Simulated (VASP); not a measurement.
# SnO (Romarchite) (P4/nmm) in VASP: a series of runs

Runs on SnO (Romarchite). Level: PBE+D3(BJ). Tasks: single point.

Everything below comes from runs of VASP 6.6.1. Logs are shortened: lines on timing, memory, paths and dates and some standing lists are left out, and cuts for length are marked.

### Step 1. The cell of the first run

It takes space group P4/nmm (No. 129, tetragonal). Conventional cell: a = 3.837 Å, b = 3.837 Å, c = 4.759 Å, α = 90.00°, β = 90.00°, γ = 90.00°. Within 3.0 Å of Sn (site symmetry 4mm) lie 4 O at 2.24 Å. O (site symmetry -4m2) has 4 Sn at 2.24 Å and 4 O at 2.71 Å within 3.0 Å.

### Step 2. Single point, PBE+D3(BJ)

INCAR reads:

```
SYSTEM = SnO
PREC = Accurate
ENCUT = 520
EDIFF = 1E-6
ISMEAR = 0
SIGMA = 0.01
LREAL = .False.
LASPH = .True.
NELM = 80
ALGO = Normal
ISIF = 2
LWAVE = .False.
LCHARG = .False.
GGA = PE
IVDW = 12
NBANDS = 28
```

KPOINTS reads:

```
regular mesh
0
Gamma
  10 10 8
  0 0 0
```

POSCAR reads:

```
SnO
1.0
    3.8365550865      0.0000000000      0.0000000000
    0.0000000000      3.8365550865      0.0000000000
    0.0000000000      0.0000000000      4.7594503556
Sn O
2 2
Direct
    0.5000000000      0.0000000000      0.2434679931
    0.0000000000      0.5000000000      0.7565320069
    0.0000000000      0.0000000000      0.0000000000
    0.5000000000      0.5000000000      0.0000000000
```

Potentials or basis: VASP PAW PBE potentials, release 64 (Sn_d, O).

The run is started by

```
$ cat potpaw_PBE.64/Sn_d/POTCAR potpaw_PBE.64/O/POTCAR > POTCAR
$ mpirun -np 1 vasp_std > vasp.out
```

OUTCAR:

```text
SYSTEM = SnO
   PREC = Accurate
   ENCUT = 520
   EDIFF = 1E-6
   ISMEAR = 0
   LREAL = .False.
   LASPH = .True.
   NELM = 80
   ISIF = 2
   GGA = PE
   IVDW = 12
 IVDW          = 12

 ion  position               nearest neighbor table
   1  0.500  0.000  0.243-   3 2.24   4 2.24   4 2.24   3 2.24   2 3.57   2 3.57   2 3.57   2 3.57
                             2 3.65   2 3.65   2 3.65   2 3.65
   2  0.000  0.500  0.757-   3 2.24   4 2.24   3 2.24   4 2.24   1 3.57   1 3.57   1 3.57   1 3.57
                             1 3.65   1 3.65   1 3.65   1 3.65
   3  0.000  0.000  0.000-   1 2.24   2 2.24   2 2.24   1 2.24
   4  0.500  0.500  0.000-   1 2.24   2 2.24   1 2.24   2 2.24

  LATTYP: Found a simple tetragonal cell.
 ALAT       =     3.8365550865
 C/A-ratio  =     1.2405531130

  Lattice vectors:

 A1 = (   3.8365550865,   0.0000000000,   0.0000000000)
 A2 = (   0.0000000000,   3.8365550865,   0.0000000000)
 A3 = (   0.0000000000,   0.0000000000,   4.7594503556)

Analysis of symmetry for initial positions (statically):
=====================================================================
 Subroutine PRICEL returns:
 Original cell was already a primitive cell.

 Routine SETGRP: Setting up the symmetry group for a
 simple tetragonal supercell.

 Subroutine GETGRP returns: Found 16 space group operations
 (whereof  8 operations were pure point group operations)
 out of a pool of 16 trial point group operations.

The static configuration has the point symmetry D_2d.
 The point group associated with its full space group is D_4h.

Analysis of symmetry for dynamics (positions and initial velocities):
=====================================================================
 Subroutine PRICEL returns:
 Original cell was already a primitive cell.

 Routine SETGRP: Setting up the symmetry group for a
 simple tetragonal supercell.

 Subroutine GETGRP returns: Found 16 space group operations
 (whereof  8 operations were pure point group operations)
 out of a pool of 16 trial point group operations.

The dynamic configuration has the point symmetry D_2d.
 The point group associated with its full space group is D_4h.

 Subroutine INISYM returns: Found 16 space group operations
 (whereof  8 operations are pure point group operations),
 and found     1 'primitive' translations

----------------------------------------------------------------------------------------

                                     Primitive cell

  volume of cell :      70.0551

  direct lattice vectors                    reciprocal lattice vectors
     3.836555087  0.000000000  0.000000000     0.260650500  0.000000000  0.000000000
     0.000000000  3.836555087  0.000000000     0.000000000  0.260650500  0.000000000
     0.000000000  0.000000000  4.759450356     0.000000000  0.000000000  0.210108295

  length of vectors
     3.836555087  3.836555087  4.759450356     0.260650500  0.260650500  0.210108295

  position of ions in fractional coordinates (direct lattice)
     0.500000000  0.000000000  0.243467993
     0.000000000  0.500000000  0.756532007
     0.000000000  0.000000000  0.000000000
     0.500000000  0.500000000  0.000000000

  ion indices of the primitive-cell ions
   primitive index   ion index
                 1           1
                 2           2
                 3           3
                 4           4

----------------------------------------------------------------------------------------

 KPOINTS: regular mesh

Automatic generation of k-mesh.
 Grid dimensions read from file:
 generate k-points for:   10   10    8

 Generating k-lattice:

  Cartesian coordinates                     Fractional coordinates (reciprocal lattice)
     0.026065050  0.000000000  0.000000000     0.100000000  0.000000000  0.000000000
     0.000000000  0.026065050  0.000000000     0.000000000  0.100000000  0.000000000
     0.000000000  0.000000000  0.026263537     0.000000000  0.000000000  0.125000000

  Length of vectors
     0.026065050  0.026065050  0.026263537

  Shift w.r.t. Gamma in fractional coordinates (k-lattice)
     0.000000000  0.000000000  0.000000000

 Subroutine IBZKPT returns following result:
 ===========================================

 Found    105 irreducible k-points:

 Following reciprocal coordinates:
            Coordinates               Weight
  0.000000  0.000000  0.000000      1.000000
  0.100000  0.000000  0.000000      4.000000
  0.200000  0.000000  0.000000      4.000000
  0.300000  0.000000  0.000000      4.000000
  0.400000  0.000000  0.000000      4.000000
  0.500000  0.000000  0.000000      2.000000
[... 16 lines left out ...]
  0.100000  0.000000  0.125000      8.000000
  0.200000  0.000000  0.125000      8.000000
 [... further k-points ...]
   k-points           NKPTS =    105   k-points in BZ     NKDIM =    105   number of bands    NBANDS=     28
   number of dos      NEDOS =    301   number of ions     NIONS =      4
   total plane-waves  NPLWV =  32400
   dimension x,y,z NGX =    30 NGY =   30 NGZ =   36
   dimension x,y,z NGXF=    60 NGYF=   60 NGZF=   72
   ions per type =               2   2
   NGX,Y,Z   is equivalent  to a cutoff of  13.00, 13.00, 12.57 a.u.
   NGXF,Y,Z  is equivalent  to a cutoff of  26.00, 26.00, 25.15 a.u.
 SYSTEM =  SnO
   PREC   = accura    normal or accurate (medium, high low for compatibility)
   ISTART =      0    job   : 0-new  1-cont  2-samecut
   ICHARG =      2    charge: 1-file 2-atom 10-const
   ISPIN  =      1    spin polarized calculation?
   LNONCOLLINEAR =      F non collinear calculations
   LSORBIT =      F    spin-orbit coupling
   LASPH  =      T    aspherical Exc in radial PAW
   ENCUT  =  520.0 eV  38.22 Ry    6.18 a.u.   7.13  7.13  8.85*2*pi/ulx,y,z
   NELM   =     80;   NELMIN=  2; NELMDL= -5     # of ELM steps
   EDIFF  = 0.1E-05   stopping-criterion for ELM
   LREAL  =      F    real-space projection
   EDIFFG = 0.1E-04   stopping-criterion for IOM
   NSW    =      0    number of steps for IOM
   IBRION =     -1    ionic relax: 0-MD 1-quasi-New 2-CG
   NFREE  =      0    steps in history (QN), initial steepest desc. (CG)
   ISIF   =      2    stress and relaxation
   ISYM   =      2    0-nonsym 1-usesym 2-fastsym
   POTIM  = 0.5000    time-step for ionic-motion
   TEBEG  =    0.0;   TEEND  =   0.0 temperature during run
   PSTRESS=    0.0 pullay stress
   NELECT =      40.0000    total number of electrons
   NUPDOWN=      -1.0000    fix difference up-down
   EMIN   =  10.00;   EMAX   =-10.00  energy-range for DOS
   EFERMI =   0.00;   METHOD = LEGACY
   ISMEAR =     0;   SIGMA  =   0.01  broadening in eV -4-tet -1-fermi 0-gaus
   EFERMI_NEDOS =   21; number of points for ismear=-14 and -15
   IALGO  =     38    algorithm
   IMIX   =      4    mixing-type and parameters
     AMIX     =   0.40;   BMIX     =  1.00
     AMIX_MAG =   1.60;   BMIX_MAG =  1.00
  volume/ion in A,a.u.               =      17.51       118.19
  Fermi-wavevector in a.u.,A,eV,Ry     =   1.358152  2.566534 25.096979  1.844576
  Thomas-Fermi vector in A             =   2.485009
   LORBIT       =      0    0 simple, 1 ext, 2 COOP (PROOUT), +10 PAW based schemes
   GGA     = PE    functional components
   LHFCALC =     F    Hartree Fock is set to
   AEXX    =    0.0000 exact exchange contribution
   IVDW    =    12    specifies the selected vdW correction
   LEPSILON=     F    determine dielectric tensor
   LRPA    =     F    only Hartree local field effects (RPA)
 non-spin polarized calculation
 Gauss-broadening in eV      SIGMA  =   0.01
  energy-cutoff  :      520.00
  volume of cell :       70.06
 maximum number of plane-waves:      1912
 NGX is ok and might be reduce to    30
   NGX = 15   NGY = 15   NGZ = 17

 number of electron      40.0000015 magnetization

 Free energy of the ion-electron system (eV)
  ---------------------------------------------------
  ext. energy  EPLUGINS =         0.00000000
  ---------------------------------------------------
  free energy    TOTEN  =       -22.68889945 eV

  energy without entropy =      -22.68885567  energy(sigma->0) =      -22.68887756

 E-fermi :   7.0996     XC(G=0): -10.2782

 val. band max:        7.0964638206   @ k =   0.5000   0.5000   0.0000
 cond. band min:       7.3462408795   @ k =   0.5000   0.5000   0.1250
 fundamental gap:      0.2497770589
 Fermi energy:         7.0995699175

 k-point     1 :       0.0000    0.0000    0.0000
  band No.  band energies     occupation
      1     -14.8306      2.00000
      2     -14.4382      2.00000
      3     -14.4382      2.00000
      4     -14.4290      2.00000
      5     -14.3989      2.00000
      6     -14.3903      2.00000
[... 20 lines left out ...]
     27      13.7721      0.00000
     28      14.1807      0.00000

 k-point     2 :       0.1000    0.0000    0.0000
  band No.  band energies     occupation
      1     -14.8249      2.00000
      2     -14.4365      2.00000
      3     -14.4355      2.00000
      4     -14.4276      2.00000
      5     -14.3992      2.00000
      6     -14.3868      2.00000
[... 20 lines left out ...]
     27      13.9137      0.00000
     28      14.9546      0.00000

 k-point     3 :       0.2000    0.0000    0.0000
  band No.  band energies     occupation
      1     -14.8085      2.00000
      2     -14.4603      2.00000
      3     -14.4309      2.00000
      4     -14.4279      2.00000
      5     -14.4000      2.00000
      6     -14.3997      2.00000
[... 20 lines left out ...]
     27      14.0901      0.00000
     28      16.5133      0.00000

 k-point     4 :       0.3000    0.0000    0.0000
  band No.  band energies     occupation
      1     -14.7828      2.00000
      2     -14.5469      2.00000
      3     -14.4218      2.00000
      4     -14.4169      2.00000
      5     -14.4003      2.00000
      6     -14.3965      2.00000
[... 578 lines left out ...]
     27      13.7733      0.00000
     28      14.3071      0.00000

 k-point    23 :       0.1000    0.0000    0.1250
  band No.  band energies     occupation
      1     -14.8222      2.00000
      2     -14.4364      2.00000
      3     -14.4330      2.00000
      4     -14.4276      2.00000
      5     -14.3963      2.00000
      6     -14.3851      2.00000
[... 20 lines left out ...]
     27      13.9756      0.00000
     28      15.0300      0.00000

 k-point    24 :       0.2000    0.0000    0.1250
  band No.  band energies     occupation
      1     -14.8068      2.00000
      2     -14.4688      2.00000
      3     -14.4292      2.00000
      4     -14.4236      2.00000
      5     -14.4015      2.00000
      6     -14.3951      2.00000
[... 20 lines left out ...]
     27      14.2623      0.00000
     28      16.5042      0.00000

 [... further k-points ...]

------------------------ aborting loop because EDIFF is reached ----------------------------------------

 Edisp (eV)   -0.93954

 E8    (eV) :    -0.4077

  FORCE on cell =-STRESS in cart. coord.  units (eV):
  Direction    XX          YY          ZZ          XY          YZ          ZX
  --------------------------------------------------------------------------------------
  -------------------------------------------------------------------------------------
  Total       0.09464     0.09464     0.09046     0.00000    -0.00000     0.00000
  in kB       2.16454     2.16454     2.06887     0.00000    -0.00000     0.00000
  external pressure =        2.13 kB  Pullay stress =        0.00 kB

 VOLUME and BASIS-vectors are now :
 -----------------------------------------------------------------------------
  energy-cutoff  :      520.00
  volume of cell :       70.06
      direct lattice vectors                 reciprocal lattice vectors
     3.836555087  0.000000000  0.000000000     0.260650500  0.000000000  0.000000000
     0.000000000  3.836555087  0.000000000     0.000000000  0.260650500  0.000000000
     0.000000000  0.000000000  4.759450356     0.000000000  0.000000000  0.210108295

 POSITION                                       TOTAL-FORCE (eV/Angst)
 -----------------------------------------------------------------------------------
      1.91828      0.00000      1.15877         0.000000      0.000000      0.076321
      0.00000      1.91828      3.60068        -0.000000      0.000000     -0.076321
      0.00000      0.00000      0.00000        -0.000000     -0.000000     -0.000000
      1.91828      1.91828      0.00000        -0.000000     -0.000000     -0.000000
 -----------------------------------------------------------------------------------
    total drift:                                0.000000      0.000000     -0.000000

  FREE ENERGIE OF THE ION-ELECTRON SYSTEM (eV)
  ---------------------------------------------------
  free  energy   TOTEN  =       -23.6284424261 eV

  energy  without entropy=      -23.6283986380  energy(sigma->0) =      -23.62842053
```

Wall time 4.7 min (1 thread of AMD EPYC 7R13, shared host); peak memory 0.27 GiB.

What came out:

- Free energy: -23.6284 eV
- Pressure: 0.2 GPa
- Largest force: 0.076 eV/Å
- Band gap on the k mesh: zero (filled and empty bands touch)
- Dispersion energy per atom: -0.235 eV

Forces on the atoms (eV/Å):
```
Sn   0.000  0.000  0.076
Sn   0.000  0.000 -0.076
O    0.000  0.000  0.000
O    0.000  0.000  0.000
```

Caveat: spin-orbit coupling is left out, which moves the levels of the heavy elements; pairwise dispersion overbinds metals, which lowers pressure and volume.

(Part 1 of 2 ends here.)
